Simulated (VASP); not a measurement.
# InGaPb3 (Pm-3m) in VASP: relaxation of cell and atoms with PBE

Aim: the relaxation of cell and atoms of InGaPb3 with PBE.

Everything below comes from runs of VASP 6.6.1. Logs are shortened: lines on timing, memory, paths and dates and some standing lists are left out, and cuts for length are marked.

### Step 1. The cell of the first run

It takes space group Pm-3m (No. 221, cubic). The conventional cell has a = 5.817 Å, b = 5.817 Å, c = 5.817 Å, α = 90.00°, β = 90.00°, γ = 90.00°. In (site symmetry m-3m) has 6 Pb at 2.91 Å within 3.8 Å. Ga (site symmetry m-3m) has 12 Pb at 4.11 Å and 8 In at 5.04 Å within 5.4 Å. Within 3.8 Å of Pb (site symmetry 4/mmm) lie 2 In at 2.91 Å.

The cell was generated, and may not be a known phase.

### Step 2. Relaxation of cell and atoms, PBE

Input file INCAR:

```
PREC = Accurate
ENCUT = 600
EDIFF = 1E-6
ISMEAR = 0
SIGMA = 0.1
LREAL = F
LASPH = T
NELM = 80
ALGO = Fast
ISIF = 3
LWAVE = F
LCHARG = F
GGA = PE
IBRION = 2
NSW = 100
EDIFFG = -0.01
```

Input file KPOINTS:

```
regular mesh
0
Gamma
  8 8 8
```

Input file POSCAR:

```
InGaPb3
1.0
    5.8165003561      0.0000000000      0.0000000000
    0.0000000000      5.8165003561      0.0000000000
    0.0000000000      0.0000000000      5.8165003561
In Ga Pb
1 1 3
Direct
    0.5000000000      0.5000000000      0.5000000000
    0.0000000000      0.0000000000      0.0000000000
    0.0000000000      0.5000000000      0.5000000000
    0.5000000000      0.0000000000      0.5000000000
    0.5000000000      0.5000000000      0.0000000000
```

Potentials or basis: VASP PAW PBE potentials, release 64 (In_d, Ga_d, Pb_d).

Started as:

```bash
$ cat potpaw_PBE.64/In_d/POTCAR potpaw_PBE.64/Ga_d/POTCAR potpaw_PBE.64/Pb_d/POTCAR > POTCAR
$ mpirun -np 1 vasp_std > vasp.out
```

OUTCAR:

```text
PREC = Accurate
   ENCUT = 600
   EDIFF = 1E-6
   ISMEAR = 0
   LREAL = F
   LASPH = T
   NELM = 80
   ISIF = 3
   GGA = PE
   IBRION = 2
   NSW = 100
   EDIFFG = -0.01

 ion  position               nearest neighbor table
   1  0.500  0.500  0.500-   3 2.91   4 2.91   5 2.91   5 2.91   4 2.91   3 2.91
   2  0.000  0.000  0.000-
   3  0.000  0.500  0.500-   1 2.91   1 2.91   5 4.11   5 4.11   4 4.11   4 4.11   4 4.11   5 4.11
                             5 4.11   4 4.11
   4  0.500  0.000  0.500-   1 2.91   1 2.91   5 4.11   5 4.11   3 4.11   3 4.11   5 4.11   5 4.11
                             3 4.11   3 4.11
   5  0.500  0.500  0.000-   1 2.91   1 2.91   4 4.11   3 4.11   3 4.11   4 4.11   4 4.11   4 4.11
                             3 4.11   3 4.11

  LATTYP: Found a simple cubic cell.
 ALAT       =     5.8165003561

  Lattice vectors:

 A1 = (   5.8165003561,   0.0000000000,   0.0000000000)
 A2 = (   0.0000000000,   5.8165003561,   0.0000000000)
 A3 = (   0.0000000000,   0.0000000000,   5.8165003561)

Analysis of symmetry for initial positions (statically):
=====================================================================
 Subroutine PRICEL returns:
 Original cell was already a primitive cell.

 Routine SETGRP: Setting up the symmetry group for a
 simple cubic supercell.

 Subroutine GETGRP returns: Found 48 space group operations
 (whereof 48 operations were pure point group operations)
 out of a pool of 48 trial point group operations.

The static configuration has the point symmetry O_h .

Analysis of symmetry for dynamics (positions and initial velocities):
=====================================================================
 Subroutine PRICEL returns:
 Original cell was already a primitive cell.

 Routine SETGRP: Setting up the symmetry group for a
 simple cubic supercell.

 Subroutine GETGRP returns: Found 48 space group operations
 (whereof 48 operations were pure point group operations)
 out of a pool of 48 trial point group operations.

The dynamic configuration has the point symmetry O_h .

 Subroutine INISYM returns: Found 48 space group operations
 (whereof 48 operations are pure point group operations),
 and found     1 'primitive' translations

----------------------------------------------------------------------------------------

                                     Primitive cell

  volume of cell :     196.7820

  direct lattice vectors                    reciprocal lattice vectors
     5.816500356  0.000000000  0.000000000     0.171924686  0.000000000  0.000000000
     0.000000000  5.816500356  0.000000000     0.000000000  0.171924686  0.000000000
     0.000000000  0.000000000  5.816500356     0.000000000  0.000000000  0.171924686

  length of vectors
     5.816500356  5.816500356  5.816500356     0.171924686  0.171924686  0.171924686

  position of ions in fractional coordinates (direct lattice)
     0.500000000  0.500000000  0.500000000
     0.000000000  0.000000000  0.000000000
     0.000000000  0.500000000  0.500000000
     0.500000000  0.000000000  0.500000000
     0.500000000  0.500000000  0.000000000

  ion indices of the primitive-cell ions
   primitive index   ion index
                 1           1
                 2           2
                 3           3
                 4           4
                 5           5

----------------------------------------------------------------------------------------

 KPOINTS: regular mesh

Automatic generation of k-mesh.
 Grid dimensions read from file:
 generate k-points for:    8    8    8

 Generating k-lattice:

  Cartesian coordinates                     Fractional coordinates (reciprocal lattice)
     0.021490586  0.000000000  0.000000000     0.125000000  0.000000000  0.000000000
     0.000000000  0.021490586  0.000000000     0.000000000  0.125000000  0.000000000
     0.000000000  0.000000000  0.021490586     0.000000000  0.000000000  0.125000000

  Length of vectors
     0.021490586  0.021490586  0.021490586

  Shift w.r.t. Gamma in fractional coordinates (k-lattice)
     0.000000000  0.000000000  0.000000000

 Subroutine IBZKPT returns following result:
 ===========================================

 Found     35 irreducible k-points:

 Following reciprocal coordinates:
            Coordinates               Weight
  0.000000  0.000000  0.000000      1.000000
  0.125000  0.000000  0.000000      6.000000
  0.250000  0.000000  0.000000      6.000000
  0.375000  0.000000  0.000000      6.000000
  0.500000  0.000000  0.000000      3.000000
  0.125000  0.125000  0.000000     12.000000
[... 16 lines left out ...]
  0.375000  0.375000  0.125000     24.000000
  0.500000  0.375000  0.125000     24.000000
 [... further k-points ...]
   k-points           NKPTS =     35   k-points in BZ     NKDIM =     35   number of bands    NBANDS=     40
   number of dos      NEDOS =    301   number of ions     NIONS =      5
   total plane-waves  NPLWV = 110592
   dimension x,y,z NGX =    48 NGY =   48 NGZ =   48
   dimension x,y,z NGXF=    96 NGYF=   96 NGZF=   96
   ions per type =               1   1   3
   NGX,Y,Z   is equivalent  to a cutoff of  13.72, 13.72, 13.72 a.u.
   NGXF,Y,Z  is equivalent  to a cutoff of  27.44, 27.44, 27.44 a.u.
 SYSTEM =  unknown system
   PREC   = accura    normal or accurate (medium, high low for compatibility)
   ISTART =      0    job   : 0-new  1-cont  2-samecut
   ICHARG =      2    charge: 1-file 2-atom 10-const
   ISPIN  =      1    spin polarized calculation?
   LNONCOLLINEAR =      F non collinear calculations
   LSORBIT =      F    spin-orbit coupling
   LASPH  =      T    aspherical Exc in radial PAW
   ENCUT  =  600.0 eV  44.10 Ry    6.64 a.u.  11.62 11.62 11.62*2*pi/ulx,y,z
   NELM   =     80;   NELMIN=  2; NELMDL= -5     # of ELM steps
   EDIFF  = 0.1E-05   stopping-criterion for ELM
   LREAL  =      F    real-space projection
   EDIFFG = -.1E-01   stopping-criterion for IOM
   NSW    =    100    number of steps for IOM
   IBRION =      2    ionic relax: 0-MD 1-quasi-New 2-CG
   NFREE  =      1    steps in history (QN), initial steepest desc. (CG)
   ISIF   =      3    stress and relaxation
   ISYM   =      2    0-nonsym 1-usesym 2-fastsym
   POTIM  = 0.5000    time-step for ionic-motion
   TEBEG  =    0.0;   TEEND  =   0.0 temperature during run
   PSTRESS=    0.0 pullay stress
   NELECT =      68.0000    total number of electrons
   NUPDOWN=      -1.0000    fix difference up-down
   EMIN   =  10.00;   EMAX   =-10.00  energy-range for DOS
   EFERMI =   0.00;   METHOD = LEGACY
   ISMEAR =     0;   SIGMA  =   0.10  broadening in eV -4-tet -1-fermi 0-gaus
   EFERMI_NEDOS =   21; number of points for ismear=-14 and -15
   IALGO  =     68    algorithm
   IMIX   =      4    mixing-type and parameters
     AMIX     =   0.40;   BMIX     =  1.00
     AMIX_MAG =   1.60;   BMIX_MAG =  1.00
  volume/ion in A,a.u.               =      39.36       265.59
  Fermi-wavevector in a.u.,A,eV,Ry     =   1.148813  2.170942 17.956582  1.319772
  Thomas-Fermi vector in A             =   2.285486
   LORBIT       =      0    0 simple, 1 ext, 2 COOP (PROOUT), +10 PAW based schemes
   GGA     = PE    functional components
   LHFCALC =     F    Hartree Fock is set to
   AEXX    =    0.0000 exact exchange contribution
   IVDW    =     0    specifies the selected vdW correction
   LEPSILON=     F    determine dielectric tensor
   LRPA    =     F    only Hartree local field effects (RPA)
 conjugate gradient relaxation of ions
 non-spin polarized calculation
 RMM-DIIS sequential band-by-band and
 Gauss-broadening in eV      SIGMA  =   0.10
  energy-cutoff  :      600.00
  volume of cell :      196.78
 maximum number of plane-waves:      6704
 NGX is ok and might be reduce to    48

--------------------------------------- Ionic step        1  -------------------------------------------

 number of electron      68.0000001 magnetization

 Free energy of the ion-electron system (eV)
  ---------------------------------------------------
  ext. energy  EPLUGINS =         0.00000000
  ---------------------------------------------------
  free energy    TOTEN  =       -13.32123995 eV

  energy without entropy =      -13.30572453  energy(sigma->0) =      -13.31348224

------------------------ aborting loop because EDIFF is reached ----------------------------------------

  FORCE on cell =-STRESS in cart. coord.  units (eV):
  Direction    XX          YY          ZZ          XY          YZ          ZX
  --------------------------------------------------------------------------------------
  -------------------------------------------------------------------------------------
  Total        0.2943796      0.2943796      0.2943796      0.0000000      0.0000000     -0.0000000
  in kB        2.3968070      2.3968070      2.3968070      0.0000000      0.0000000     -0.0000000
  external PRESSURE =       2.3968070 kB  Pullay stress =       0.0000000 kB
[... 63 lines left out ...]
  energy  without entropy=      -13.3075258682  energy(sigma->0) =      -13.31522605

--------------------------------------- Ionic step        3  -------------------------------------------

 number of electron      67.9999983 magnetization

 Free energy of the ion-electron system (eV)
  ---------------------------------------------------
  ext. energy  EPLUGINS =         0.00000000
  ---------------------------------------------------
  free energy    TOTEN  =       -13.32300984 eV

  energy without entropy =      -13.30762957  energy(sigma->0) =      -13.31531970

 E-fermi :   3.6951     XC(G=0):  -8.4570

 val. band max:        3.6287127530   @ k =   0.5000   0.2500   0.0000
 cond. band min:       3.7053754918   @ k =   0.2500   0.2500   0.0000
 fundamental gap:      0.0766627388
 Fermi energy:         3.6950977386

 k-point     1 :       0.0000    0.0000    0.0000
  band No.  band energies     occupation
      1     -13.5272      2.00000
      2     -13.5272      2.00000
      3     -13.5162      2.00000
      4     -13.4290      2.00000
      5     -13.4290      2.00000
      6     -13.4290      2.00000
[... 1021 lines left out ...]
     39       6.3262      0.00000
     40       6.4471      0.00000

 [... further k-points ...]

------------------------ aborting loop because EDIFF is reached ----------------------------------------

  FORCE on cell =-STRESS in cart. coord.  units (eV):
  Direction    XX          YY          ZZ          XY          YZ          ZX
  --------------------------------------------------------------------------------------
  -------------------------------------------------------------------------------------
  Total        0.0142765      0.0142765      0.0142765     -0.0000000      0.0000000     -0.0000000
  in kB        0.1150836      0.1150836      0.1150836     -0.0000000      0.0000000     -0.0000000
  external PRESSURE =       0.1150836 kB  Pullay stress =       0.0000000 kB
[... 20 lines left out ...]
  FREE ENERGIE OF THE ION-ELECTRON SYSTEM (eV)
  ---------------------------------------------------
  free  energy   TOTEN  =       -13.3230098410 eV

  energy  without entropy=      -13.3076295662  energy(sigma->0) =      -13.31531970

 reached required accuracy - stopping structural energy minimisation
```

Wall time 6.3 min (1 thread of Intel Xeon 6975P-C (Granite Rapids), shared host); peak memory 0.56 GiB.

Results:

- Free energy: -13.3230 eV
- Relaxed volume: 39.75 Å³/atom
- Relaxed cell: a = 5.836 Å, b = 5.836 Å, c = 5.836 Å, α = 90.00°, β = 90.00°, γ = 90.00°
- Space group after relaxing (to 0.1 Å): Pm-3m (No. 221)
- Energy gained by relaxing: 0.4 meV/atom
- Ionic steps: 3
- Pressure after relaxing: 0.0 GPa
- Band gap on the k mesh: zero (bands 34 and 35 overlap by 2.86 eV)

The path:
```tsv
step	energy change (eV)	largest force (eV/Å)	pressure (GPa)	volume (Å³)
1	0.0000	0.0000	0.24	196.78
2	-0.0017	0.0000	0.05	198.46
3	-0.0018	0.0000	0.01	198.76
```

Final structure:
```yaml
crystal:
  lattice:
    - [5.83588, 0.00000, 0.00000]
    - [0.00000, 5.83588, 0.00000]
    - [0.00000, 0.00000, 5.83588]
  atoms:
    - { symbol: In, position: [0.50000, 0.50000, 0.50000] }
    - { symbol: Ga, position: [0.00000, 0.00000, 0.00000] }
    - { symbol: Pb, position: [0.00000, 0.50000, 0.50000] }
    - { symbol: Pb, position: [0.50000, 0.00000, 0.50000] }
    - { symbol: Pb, position: [0.50000, 0.50000, 0.00000] }
```

Levels at points of the mesh, in eV from the Fermi level:
| k point | band 30 | band 31 | band 32 | band 33 | band 34 | band 35 | band 36 | band 37 | band 38 | band 39 |
| --- | --- | --- | --- | --- | --- | --- | --- | --- | --- | --- |
| (0.00, 0.00, 0.00) | -3.01 | -3.01 | -3.01 | -1.66 | 0.63 | 0.63 | 0.63 | 1.28 | 1.28 | 1.28 |
| (0.50, 0.00, 0.00) | -3.46 | -2.57 | -2.57 | -0.35 | -0.35 | 0.34 | 0.41 | 1.16 | 1.52 | 1.52 |
| (0.50, 0.50, 0.00) | -4.79 | -2.15 | -0.86 | -0.64 | -0.64 | 0.29 | 0.29 | 1.23 | 2.33 | 2.65 |
| (0.50, 0.50, 0.50) | -5.03 | -2.11 | -2.11 | -2.11 | 2.39 | 2.39 | 3.17 | 3.17 | 3.17 | 3.46 |

Caveat: spin-orbit coupling is left out, which moves the levels of the heavy elements.

The gap in the log of VASP goes by the Fermi energy; the results here count the filled bands.